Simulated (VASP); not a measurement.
# Ir (Fm-3m) in VASP: single point with PBE+D3(BJ)

Aim: the single point of Ir with PBE+D3(BJ).

Program: VASP 6.6.1. These are calculated values, not measurements. Logs are shortened: lines on timing, memory, paths and dates and some standing lists are left out, and cuts for length are marked.

**1. The cell of the first run**

Symmetry: Fm-3m, No. 225, cubic system. Conventional cell: a = 3.840 Å, b = 3.840 Å, c = 3.840 Å, α = 90.00°, β = 90.00°, γ = 90.00°. Within 3.6 Å of Ir (site symmetry m-3m) lie 12 Ir at 2.72 Å.

**2. Single point, PBE+D3(BJ)**

File INCAR:

```
SYSTEM = Ir
PREC = Accurate
ENCUT = 500
EDIFF = 1E-6
ISMEAR = 0
SIGMA = 0.1
LREAL = .FALSE.
LASPH = .TRUE.
NELM = 120
ALGO = Normal
ISIF = 2
LWAVE = .FALSE.
LCHARG = .FALSE.
GGA = PE
IVDW = 12
NBANDS = 10
GGA_COMPAT = .FALSE.
```

File KPOINTS:

```
Automatic mesh
0
G
  18 18 18
  0 0 0
```

File POSCAR:

```
Ir
1.0
    0.0000000000      1.9201233388      1.9201233388
    1.9201233388      0.0000000000      1.9201233388
    1.9201233388      1.9201233388      0.0000000000
Ir
1
Direct
    0.0000000000      0.0000000000      0.0000000000
```

Potentials or basis: VASP PAW PBE potentials, release 64 (Ir).

Command:

```bash
$ cat potpaw_PBE.64/Ir/POTCAR > POTCAR
$ mpirun -np 1 vasp_std > vasp.out
```

OUTCAR:

```text
SYSTEM = Ir
   PREC = Accurate
   ENCUT = 500
   EDIFF = 1E-6
   ISMEAR = 0
   LREAL = .FALSE.
   LASPH = .TRUE.
   NELM = 120
   ISIF = 2
   GGA = PE
   IVDW = 12
 IVDW          = 12

 ion  position               nearest neighbor table
   1  0.000  0.000  0.000-

  LATTYP: Found a face centered cubic cell.
 ALAT       =     3.8402466776

  Lattice vectors:

 A1 = (   0.0000000000,   1.9201233388,   1.9201233388)
 A2 = (   1.9201233388,   0.0000000000,   1.9201233388)
 A3 = (   1.9201233388,   1.9201233388,   0.0000000000)

Analysis of symmetry for initial positions (statically):
=====================================================================
 Subroutine PRICEL returns:
 Original cell was already a primitive cell.

 Routine SETGRP: Setting up the symmetry group for a
 face centered cubic supercell.

 Subroutine GETGRP returns: Found 48 space group operations
 (whereof 48 operations were pure point group operations)
 out of a pool of 48 trial point group operations.

The static configuration has the point symmetry O_h .

Analysis of symmetry for dynamics (positions and initial velocities):
=====================================================================
 Subroutine PRICEL returns:
 Original cell was already a primitive cell.

 Routine SETGRP: Setting up the symmetry group for a
 face centered cubic supercell.

 Subroutine GETGRP returns: Found 48 space group operations
 (whereof 48 operations were pure point group operations)
 out of a pool of 48 trial point group operations.

The dynamic configuration has the point symmetry O_h .

 Subroutine INISYM returns: Found 48 space group operations
 (whereof 48 operations are pure point group operations),
 and found     1 'primitive' translations

----------------------------------------------------------------------------------------

                                     Primitive cell

  volume of cell :      14.1585

  direct lattice vectors                    reciprocal lattice vectors
     0.000000000  1.920123339  1.920123339    -0.260399939  0.260399939  0.260399939
     1.920123339  0.000000000  1.920123339     0.260399939 -0.260399939  0.260399939
     1.920123339  1.920123339  0.000000000     0.260399939  0.260399939 -0.260399939

  length of vectors
     2.715464467  2.715464467  2.715464467     0.451025924  0.451025924  0.451025924

  position of ions in fractional coordinates (direct lattice)
     0.000000000  0.000000000  0.000000000

  ion indices of the primitive-cell ions
   primitive index   ion index
                 1           1

----------------------------------------------------------------------------------------

 KPOINTS: Automatic mesh

Automatic generation of k-mesh.
 Grid dimensions read from file:
 generate k-points for:   18   18   18

 Generating k-lattice:

  Cartesian coordinates                     Fractional coordinates (reciprocal lattice)
    -0.014466663  0.014466663  0.014466663     0.055555556  0.000000000  0.000000000
     0.014466663 -0.014466663  0.014466663     0.000000000  0.055555556  0.000000000
     0.014466663  0.014466663 -0.014466663     0.000000000  0.000000000  0.055555556

  Length of vectors
     0.025056996  0.025056996  0.025056996

  Shift w.r.t. Gamma in fractional coordinates (k-lattice)
     0.000000000  0.000000000  0.000000000

 Subroutine IBZKPT returns following result:
 ===========================================

 Found    195 irreducible k-points:

 Following reciprocal coordinates:
            Coordinates               Weight
  0.000000  0.000000  0.000000      1.000000
  0.055556  0.000000  0.000000      8.000000
  0.111111  0.000000  0.000000      8.000000
  0.166667  0.000000  0.000000      8.000000
  0.222222  0.000000  0.000000      8.000000
  0.277778  0.000000  0.000000      8.000000
[... 16 lines left out ...]
 -0.277778  0.055556  0.000000     24.000000
 -0.222222  0.055556  0.000000     24.000000
 [... further k-points ...]
   k-points           NKPTS =    195   k-points in BZ     NKDIM =    195   number of bands    NBANDS=     10
   number of dos      NEDOS =    301   number of ions     NIONS =      1
   total plane-waves  NPLWV =   8000
   dimension x,y,z NGX =    20 NGY =   20 NGZ =   20
   dimension x,y,z NGXF=    40 NGYF=   40 NGZF=   40
   ions per type =               1
   NGX,Y,Z   is equivalent  to a cutoff of  12.24, 12.24, 12.24 a.u.
   NGXF,Y,Z  is equivalent  to a cutoff of  24.49, 24.49, 24.49 a.u.
 SYSTEM =  Ir
   PREC   = accura    normal or accurate (medium, high low for compatibility)
   ISTART =      0    job   : 0-new  1-cont  2-samecut
   ICHARG =      2    charge: 1-file 2-atom 10-const
   ISPIN  =      1    spin polarized calculation?
   LNONCOLLINEAR =      F non collinear calculations
   LSORBIT =      F    spin-orbit coupling
   LASPH  =      T    aspherical Exc in radial PAW
   ENCUT  =  500.0 eV  36.75 Ry    6.06 a.u.   4.95  4.95  4.95*2*pi/ulx,y,z
   NELM   =    120;   NELMIN=  2; NELMDL= -5     # of ELM steps
   EDIFF  = 0.1E-05   stopping-criterion for ELM
   LREAL  =      F    real-space projection
   EDIFFG = 0.1E-04   stopping-criterion for IOM
   NSW    =      0    number of steps for IOM
   IBRION =     -1    ionic relax: 0-MD 1-quasi-New 2-CG
   NFREE  =      0    steps in history (QN), initial steepest desc. (CG)
   ISIF   =      2    stress and relaxation
   ISYM   =      2    0-nonsym 1-usesym 2-fastsym
   POTIM  = 0.5000    time-step for ionic-motion
   TEBEG  =    0.0;   TEEND  =   0.0 temperature during run
   PSTRESS=    0.0 pullay stress
   NELECT =       9.0000    total number of electrons
   NUPDOWN=      -1.0000    fix difference up-down
   EMIN   =  10.00;   EMAX   =-10.00  energy-range for DOS
   EFERMI =   0.00;   METHOD = LEGACY
   ISMEAR =     0;   SIGMA  =   0.10  broadening in eV -4-tet -1-fermi 0-gaus
   EFERMI_NEDOS =   21; number of points for ismear=-14 and -15
   IALGO  =     38    algorithm
   IMIX   =      4    mixing-type and parameters
     AMIX     =   0.40;   BMIX     =  1.00
     AMIX_MAG =   1.60;   BMIX_MAG =  1.00
  volume/ion in A,a.u.               =      14.16        95.55
  Fermi-wavevector in a.u.,A,eV,Ry     =   1.407613  2.660003 26.958227  1.981374
  Thomas-Fermi vector in A             =   2.529854
   LORBIT       =      0    0 simple, 1 ext, 2 COOP (PROOUT), +10 PAW based schemes
   GGA     = PE    functional components
   LHFCALC =     F    Hartree Fock is set to
   AEXX    =    0.0000 exact exchange contribution
   IVDW    =    12    specifies the selected vdW correction
   LEPSILON=     F    determine dielectric tensor
   LRPA    =     F    only Hartree local field effects (RPA)
 non-spin polarized calculation
 Gauss-broadening in eV      SIGMA  =   0.10
  energy-cutoff  :      500.00
  volume of cell :       14.16
 maximum number of plane-waves:       370
   NGX =  9   NGY =  9   NGZ =  9

 number of electron       9.0000000 magnetization

 Free energy of the ion-electron system (eV)
  ---------------------------------------------------
  ext. energy  EPLUGINS =         0.00000000
  ---------------------------------------------------
  free energy    TOTEN  =        -8.84331139 eV

  energy without entropy =       -8.83819632  energy(sigma->0) =       -8.84075385

 E-fermi :  10.4280     XC(G=0): -13.9834

 val. band max:       10.4234171468   @ k =   0.5000   0.2222   0.1111
 cond. band min:      10.4339453419   @ k =   0.3333   0.1111   0.0556
 fundamental gap:      0.0105281952
 Fermi energy:        10.4279795978

 k-point     1 :       0.0000    0.0000    0.0000
  band No.  band energies     occupation
      1      -0.7185      2.00000
      2       6.5119      2.00000
      3       6.5119      2.00000
      4       6.5119      2.00000
      5       9.1976      2.00000
      6       9.1976      2.00000
      7      24.7191      0.00000
      8      30.3011      0.00000
      9      30.3011      0.00000
     10      30.3011      0.00000

 k-point     2 :       0.0556    0.0000    0.0000
  band No.  band energies     occupation
      1      -0.5810      2.00000
      2       6.4381      2.00000
      3       6.5720      2.00000
      4       6.5720      2.00000
      5       9.1586      2.00000
      6       9.1586      2.00000
      7      24.9575      0.00000
      8      29.5555      0.00000
      9      30.5273      0.00000
     10      30.5273      0.00000

 k-point     3 :       0.1111    0.0000    0.0000
  band No.  band energies     occupation
      1      -0.1827      2.00000
      2       6.2484      2.00000
      3       6.7291      2.00000
      4       6.7291      2.00000
      5       9.0735      2.00000
      6       9.0735      2.00000
      7      25.6120      0.00000
      8      28.0981      0.00000
      9      31.1849      0.00000
     10      31.1849      0.00000

 k-point     4 :       0.1667    0.0000    0.0000
  band No.  band energies     occupation
      1       0.4278      2.00000
      2       6.0337      2.00000
      3       6.9053      2.00000
      4       6.9053      2.00000
      5       9.0411      2.00000
      6       9.0411      2.00000
      7      26.3051      0.00000
      8      26.7268      0.00000
      9      32.2117      0.00000
     10      32.2117      0.00000
[... 222 lines left out ...]
 k-point    22 :      -0.3333    0.0556    0.0000
  band No.  band energies     occupation
      1       2.3509      2.00000
      2       6.6041      2.00000
      3       6.7440      2.00000
      4       7.0296      2.00000
      5      10.0180      2.00000
      6      10.9198      0.00000
      7      21.1154      0.00000
      8      25.7301      0.00000
      9      31.1159      0.00000
     10      33.1877      0.00000

 k-point    23 :      -0.2778    0.0556    0.0000
  band No.  band energies     occupation
      1       2.0668      2.00000
      2       6.1922      2.00000
      3       6.8193      2.00000
      4       6.9263      2.00000
      5       9.3944      2.00000
      6      10.3093      1.90662
      7      22.9261      0.00000
      8      26.7227      0.00000
      9      32.1634      0.00000
     10      34.1873      0.00000

 k-point    24 :      -0.2222    0.0556    0.0000
  band No.  band energies     occupation
      1       1.4950      2.00000
      2       5.8469      2.00000
      3       6.9674      2.00000
      4       7.0593      2.00000
      5       8.9095      2.00000
      6       9.7687      2.00000
      7      24.5577      0.00000
      8      27.3467      0.00000
      9      32.4472      0.00000
     10      33.6760      0.00000

 [... further k-points ...]

------------------------ aborting loop because EDIFF is reached ----------------------------------------

 Edisp (eV)   -0.73449

 E8    (eV) :    -0.3425

  FORCE on cell =-STRESS in cart. coord.  units (eV):
  Direction    XX          YY          ZZ          XY          YZ          ZX
  --------------------------------------------------------------------------------------
  -------------------------------------------------------------------------------------
  Total       0.05842     0.05842     0.05842     0.00000     0.00000     0.00000
  in kB       6.61037     6.61037     6.61037     0.00000     0.00000     0.00000
  external pressure =        6.61 kB  Pullay stress =        0.00 kB

 VOLUME and BASIS-vectors are now :
 -----------------------------------------------------------------------------
  energy-cutoff  :      500.00
  volume of cell :       14.16
      direct lattice vectors                 reciprocal lattice vectors
     0.000000000  1.920123339  1.920123339    -0.260399939  0.260399939  0.260399939
     1.920123339  0.000000000  1.920123339     0.260399939 -0.260399939  0.260399939
     1.920123339  1.920123339  0.000000000     0.260399939  0.260399939 -0.260399939

 POSITION                                       TOTAL-FORCE (eV/Angst)
 -----------------------------------------------------------------------------------
      0.00000      0.00000      0.00000        -0.000000      0.000000      0.000000
 -----------------------------------------------------------------------------------
    total drift:                                0.000000      0.000000     -0.000000

  FREE ENERGIE OF THE ION-ELECTRON SYSTEM (eV)
  ---------------------------------------------------
  free  energy   TOTEN  =        -9.5777996269 eV

  energy  without entropy=       -9.5726845587  energy(sigma->0) =       -9.57524209
```

Run time: 31 s. Hardware: 1 thread of Intel Xeon 8481C, shared host; peak memory 0.16 GiB.

What came out:

| Property | Result |
| --- | --- |
| Free energy | -9.5778 eV |
| Pressure | 0.7 GPa |
| Band gap on the k mesh | zero (an odd number of electrons rules out a gap without spin polarisation) |
| Dispersion energy per atom | -0.734 eV |

Caveat: spin-orbit coupling is left out, which moves the levels of the heavy elements.
